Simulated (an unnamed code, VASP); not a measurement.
# Two plane-wave programs on RbOs3

```
Rb Os
1.0
     3.68892    0.00000    0.00000
     0.00000    5.06188    0.00000
     0.00000    0.00000    6.33318
Rb Os
1 3
Direct
  0.00000 0.00000 0.87876
  0.50000 0.23293 0.35857
  0.50000 0.76707 0.35857
  0.00000 0.50000 0.48856
```

Alike in both runs: functional PBE; k mesh 6 × 4 × 4; occupations gaussian, width 0.1 eV; no spin polarisation.

The unnamed code relaxed the structure, and its values are those at the end. VASP's run is a single point on that final structure, the one shown.

```csv
,VASP,unnamed code
version,VASP 6.6.1,unnamed code
potentials or method,"VASP PAW PBE potentials, release 64 (Rb_sv, Os)","scalar-relativistic, plane waves, PAW"
plane-wave cutoff (eV),520,420
valence electrons in the cell,33,57
```

The unnamed code gave:

```
gap on the k mesh at the Fermi level (eV) : none
pressure (GPa)                            : 0.0
rms of the force components (eV/Å)        : 0.012
```

Task: Estimate VASP's values.

Result: gap on the k mesh at the Fermi level (eV): none; pressure (GPa): -0.4; rms of the force components (eV/Å): 0.036.

A gap of «none» marks a metal or a gap that the smearing closes. The functional is the same, so the differences come from potentials, cutoffs and numerics. VASP's potentials hold 33 valence electrons a cell and the unnamed code's 57, so a difference there can come from the potentials and not from the codes.

Neither program's run includes spin-orbit coupling.

Run times:

- unnamed code: 24 s of wall time on 1 thread of an Intel Xeon 6975P-C (Granite Rapids), started by `dft run input.yaml --threads 1 --pin off --max-ram 2560MiB --backend cpu --events-out ev --progress --plain --runs-dir out`.

Each run was timed once on a shared host, so it is rough. The unnamed code's time covers its whole relaxation, of 4 steps. The unnamed code was a development build. These times show the scale of the cost.
